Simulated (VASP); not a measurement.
# Al3Ni3N in VASP: a series of runs

Runs on Al3Ni3N. Level: PBEsol. Tasks: single point.

Everything below comes from runs of VASP 6.6.1. Logs are shortened: lines on timing, memory, paths and dates and some standing lists are left out, and cuts for length are marked.

### 1 The cell of the first run

The cell holds a slab with vacuum, 7 atoms: a = 2.862 Å, b = 2.862 Å, c = 26.155 Å, α = 90.00°, β = 90.00°, γ = 90.00°.

### 2 Single point, PBEsol

Contents of INCAR:

```
PREC = Accurate
ENCUT = 520
EDIFF = 1E-6
ISMEAR = 0
SIGMA = 0.1
LREAL = F
LASPH = T
NELM = 100
ALGO = Normal
ISIF = 2
LWAVE = F
LCHARG = F
LDIPOL = T
IDIPOL = 3
DIPOL = 0.5 0.5 0.490
GGA = PS
NBANDS = 31
```

Contents of KPOINTS:

```
Automatic mesh
0
Gamma
  10 10 1
```

Contents of POSCAR:

```
Al3Ni3N
1.0
    2.8621655562      0.0000000000      0.0000000000
    0.0000000000      2.8621655562      0.0000000000
    0.0000000000      0.0000000000     26.1554138905
Ni Al N
3 3 1
Direct
    0.5000000000      0.5000000000      0.3249805198
    0.5000000000      0.5000000000      0.4344097021
    0.5000000000      0.5000000000      0.5461082211
    0.0000000000      0.0000000000      0.3796951109
    0.0000000000      0.0000000000      0.4892465812
    0.0000000000      0.0000000000      0.5974673309
    0.0000000000      0.3333333333      0.6546822892
```

Potentials or basis: VASP PAW PBE potentials, release 64 (Ni, Al, N).

The run is started by

```
$ cat potpaw_PBE.64/Ni/POTCAR potpaw_PBE.64/Al/POTCAR potpaw_PBE.64/N/POTCAR > POTCAR
$ mpirun -np 1 vasp_std > vasp.out
```

OUTCAR:

```text
PREC = Accurate
   ENCUT = 520
   EDIFF = 1E-6
   ISMEAR = 0
   LREAL = F
   LASPH = T
   NELM = 100
   ISIF = 2
   GGA = PS

 ion  position               nearest neighbor table
   1  0.500  0.500  0.325-   4 2.48   4 2.48   4 2.48   4 2.48   2 2.86
   2  0.500  0.500  0.434-   4 2.48   4 2.48   4 2.48   4 2.48   5 2.48   5 2.48   5 2.48   5 2.48
                             1 2.86   3 2.92
   3  0.500  0.500  0.546-   6 2.43   6 2.43   6 2.43   6 2.43   5 2.51   5 2.51   5 2.51   5 2.51
                             2 2.92
   4  0.000  0.000  0.380-   1 2.48   1 2.48   1 2.48   1 2.48   2 2.48   2 2.48   2 2.48   2 2.48
                             5 2.87
   5  0.000  0.000  0.489-   2 2.48   2 2.48   2 2.48   2 2.48   3 2.51   3 2.51   3 2.51   3 2.51
                             6 2.83   4 2.87
   6  0.000  0.000  0.597-   7 1.77   7 2.42   3 2.43   3 2.43   3 2.43   3 2.43   5 2.83
   7  0.000  0.333  0.655-   6 1.77   6 2.42

  LATTYP: Found a simple tetragonal cell.
 ALAT       =     2.8621655562
 C/A-ratio  =     9.1383301828

  Lattice vectors:

 A1 = (   2.8621655562,   0.0000000000,   0.0000000000)
 A2 = (   0.0000000000,   2.8621655562,   0.0000000000)
 A3 = (   0.0000000000,   0.0000000000,  26.1554138905)

Analysis of symmetry for initial positions (statically):
=====================================================================
 Subroutine PRICEL returns:
 Original cell was already a primitive cell.

 Routine SETGRP: Setting up the symmetry group for a
 simple tetragonal supercell.

 Subroutine GETGRP returns: Found  2 space group operations
 (whereof  2 operations were pure point group operations)
 out of a pool of 16 trial point group operations.

The static configuration has the point symmetry C_1h.

Analysis of symmetry for dynamics (positions and initial velocities):
=====================================================================
 Subroutine PRICEL returns:
 Original cell was already a primitive cell.

 Routine SETGRP: Setting up the symmetry group for a
 simple tetragonal supercell.

 Subroutine GETGRP returns: Found  2 space group operations
 (whereof  2 operations were pure point group operations)
 out of a pool of 16 trial point group operations.

The dynamic configuration has the point symmetry C_1h.

 Subroutine INISYM returns: Found  2 space group operations
 (whereof  2 operations are pure point group operations),
 and found     1 'primitive' translations

[... 118 lines left out ...]
   EFERMI =   0.00;   METHOD = LEGACY
   ISMEAR =     0;   SIGMA  =   0.10  broadening in eV -4-tet -1-fermi 0-gaus
   EFERMI_NEDOS =   21; number of points for ismear=-14 and -15
   IALGO  =     38    algorithm
   IMIX   =      4    mixing-type and parameters
     AMIX     =   0.40;   BMIX     =  1.00
     AMIX_MAG =   1.60;   BMIX_MAG =  1.00
  volume/ion in A,a.u.               =      30.61       206.56
  Fermi-wavevector in a.u.,A,eV,Ry     =   0.965848  1.825188 12.692357  0.932862
  Thomas-Fermi vector in A             =   2.095599
   LORBIT       =      0    0 simple, 1 ext, 2 COOP (PROOUT), +10 PAW based schemes
   GGA     = PS    functional components
   LHFCALC =     F    Hartree Fock is set to
   AEXX    =    0.0000 exact exchange contribution
   IVDW    =     0    specifies the selected vdW correction
   LEPSILON=     F    determine dielectric tensor
   LRPA    =     F    only Hartree local field effects (RPA)
 non-spin polarized calculation
 Gauss-broadening in eV      SIGMA  =   0.10
  energy-cutoff  :      520.00
  volume of cell :      214.26
 maximum number of plane-waves:      5817
 NGX is ok and might be reduce to    24
   NGX = 11   NGY = 11   NGZ = 97

 dipolmoment           0.000000      0.000000     -0.000001 electrons x Angstroem

 number of electron      44.0000016 magnetization

 dipolmoment           0.000000      0.000000      0.166853 electrons x Angstroem

 Free energy of the ion-electron system (eV)
  ---------------------------------------------------
  ext. energy  EPLUGINS =         0.00000000
  ---------------------------------------------------
  free energy    TOTEN  =       -37.91576885 eV

  energy without entropy =      -37.88863252  energy(sigma->0) =      -37.90220068

 E-fermi :  -0.7535     XC(G=0):  -5.2663

 val. band max:       -0.7683141528   @ k =   0.0000   0.1000   0.0000
 cond. band min:      -0.7385610723   @ k =   0.3000   0.1000   0.0000
 fundamental gap:      0.0297530806
 Fermi energy:        -0.7535305979

 k-point     1 :       0.0000    0.0000    0.0000
  band No.  band energies     occupation
      1     -14.4463      2.00000
      2     -11.4506      2.00000
      3      -9.9785      2.00000
      4      -7.8480      2.00000
      5      -5.4931      2.00000
      6      -4.0654      2.00000
[... 805 lines left out ...]
     30       5.5535      0.00000
     31       6.1151      0.00000

 [... further k-points ...]

------------------------ aborting loop because EDIFF is reached ----------------------------------------

 vacuum level on the upper side and lower side of the slab       (xc-potential included)         1.446        -2.156

  FORCE on cell =-STRESS in cart. coord.  units (eV):
  Direction    XX          YY          ZZ          XY          YZ          ZX
  --------------------------------------------------------------------------------------
  -------------------------------------------------------------------------------------
  Total       -3.2481960     -3.6747948      0.3997478      0.0000000      2.8315354      0.0000000
  in kB      -24.2885570    -27.4784721      2.9891354      0.0000000     21.1729552      0.0000000
  external PRESSURE =     -16.2592979 kB  Pullay stress =       0.0000000 kB

 VOLUME and BASIS-vectors are now :
 -----------------------------------------------------------------------------
  energy-cutoff  :      520.00
  volume of cell :      214.26
      direct lattice vectors                 reciprocal lattice vectors
     2.862165556  0.000000000  0.000000000     0.349385799  0.000000000  0.000000000
     0.000000000  2.862165556  0.000000000     0.000000000  0.349385799  0.000000000
     0.000000000  0.000000000 26.155413891     0.000000000  0.000000000  0.038233002

 POSITION                                       TOTAL-FORCE (eV/Angst)
 -----------------------------------------------------------------------------------
      1.43108      1.43108      8.50000         0.000000      0.002340      0.735658
      1.43108      1.43108     11.36217         0.000000     -0.022096      0.330422
      1.43108      1.43108     14.28369         0.000000      0.066882     -1.032731
      0.00000      0.00000      9.93108         0.000000     -0.000266     -0.999875
      0.00000      0.00000     12.79645         0.000000     -0.028221      0.037664
      0.00000      0.00000     15.62701         0.000000     -1.865074      0.901226
      0.00000      0.95406     17.12349         0.000000      1.846435      0.027637
 -----------------------------------------------------------------------------------
    total drift:                                0.000000     -0.000145      0.001217

  FREE ENERGIE OF THE ION-ELECTRON SYSTEM (eV)
  ---------------------------------------------------
  free  energy   TOTEN  =       -37.9157688513 eV

  energy  without entropy=      -37.8886325166  energy(sigma->0) =      -37.90220068

 vacuum level on the upper side and lower side of the slab         7.361         3.688
```

OSZICAR:

```text
N       E                     dE             d eps       ncg     rms          rms(c)
[... 25 lines left out ...]
DAV:  26    -0.379160035118E+02    0.79683E-04   -0.22218E-05  3078   0.328E-02    0.104E-01
DAV:  27    -0.379159800694E+02    0.23442E-04   -0.50806E-06  2514   0.198E-02    0.988E-02
DAV:  28    -0.379159373774E+02    0.42692E-04   -0.45256E-06  1999   0.172E-02    0.891E-02
DAV:  29    -0.379158260840E+02    0.11129E-03   -0.30395E-05  2694   0.256E-02    0.586E-02
DAV:  30    -0.379158026565E+02    0.23428E-04   -0.95270E-06  2445   0.229E-02    0.473E-02
DAV:  31    -0.379157711632E+02    0.31493E-04   -0.29878E-05  2506   0.418E-02    0.275E-02
DAV:  32    -0.379157683832E+02    0.27799E-05   -0.37533E-05  2398   0.371E-02    0.155E-02
DAV:  33    -0.379157688513E+02   -0.46807E-06   -0.37351E-06  2153   0.141E-02
   1 F= -.37915769E+02 E0= -.37902201E+02  d E =-.271363E-01
```

Run time: 7.1 min. Hardware: 1 thread of Intel Xeon 6975P-C (Granite Rapids), shared host; peak memory 0.45 GiB.

What came out:

* Free energy: -37.9158 eV
* Largest force: 2.071 eV/Å
* Band gap on the k mesh: zero (bands 22 and 23 overlap by 0.61 eV)

Forces in eV/Å, atoms in the order of the input:
```
Ni   0.000  0.002  0.736
Ni   0.000 -0.022  0.330
Ni   0.000  0.067 -1.033
Al   0.000  0.000 -1.000
Al   0.000 -0.028  0.038
Al   0.000 -1.865  0.901
N    0.000  1.846  0.028
```

Caveat: the PAW data sets were made with another functional, which shifts forces and pressure a little; the run has no spin polarisation.

### 3 Single point, PBEsol

Contents of INCAR:

```
SYSTEM = Al3Ni3N
PREC = Accurate
ENCUT = 520
EDIFF = 1E-6
ISMEAR = -1
SIGMA = 0.1
LREAL = .FALSE.
LASPH = .TRUE.
NELM = 100
ALGO = Normal
ISIF = 2
LWAVE = .FALSE.
LCHARG = .FALSE.
LDIPOL = .TRUE.
IDIPOL = 3
DIPOL = 0.5 0.5 0.490
GGA = PS
NBANDS = 31
```

Contents of KPOINTS:

```
Automatic mesh
0
G
  10 10 1
  0 0 0
```

POSCAR is that of step 2.

Potentials or basis: VASP PAW PBE potentials, release 64 (Ni, Al, N).

The run is started by

```
$ cat potpaw_PBE.64/Ni/POTCAR potpaw_PBE.64/Al/POTCAR potpaw_PBE.64/N/POTCAR > POTCAR
$ mpirun -np 1 vasp_std > vasp.out
```

It took 12 min on 1 thread of Intel Xeon 6975P-C (Granite Rapids), shared host; peak memory 0.44 GiB.

It converged, with:

- Free energy: -37.9814 eV
- Largest force: 2.085 eV/Å
- Band gap on the k mesh: zero (bands 22 and 23 overlap by 0.63 eV)

Forces in eV/Å, atoms in the order of the input:
```
Ni   0.000  0.001  0.729
Ni   0.000 -0.018  0.331
Ni   0.000  0.060 -1.024
Al   0.000 -0.001 -1.001
Al   0.000 -0.029  0.035
Al   0.000 -1.872  0.917
N    0.000  1.857  0.013
```

Levels at points of the mesh, in eV from the Fermi level:
```
           k point  band 18  band 19  band 20  band 21  band 22  band 23  band 24  band 25  band 26  band 27
(0.00, 0.00, 0.00)    -0.90    -0.83    -0.64    -0.56     0.38     0.74     0.85     3.04     4.79     5.82
(0.50, 0.00, 0.00)    -1.10    -0.88    -0.79    -0.75    -0.74    -0.24    -0.10     0.78     2.21     3.55
(0.00, 0.50, 0.00)    -1.10    -0.93    -0.79    -0.75    -0.72    -0.22     0.66     1.19     2.31     3.20
(0.50, 0.50, 0.00)    -1.04    -0.82    -0.47    -0.19     0.12     0.63     1.61     2.09     2.43     2.57
```

Caveat: the PAW data sets were made with another functional, which shifts forces and pressure a little; the run has no spin polarisation. With open d or f shells a metallic result of PBEsol can be an artefact of self-interaction; +U or a hybrid may open a gap.
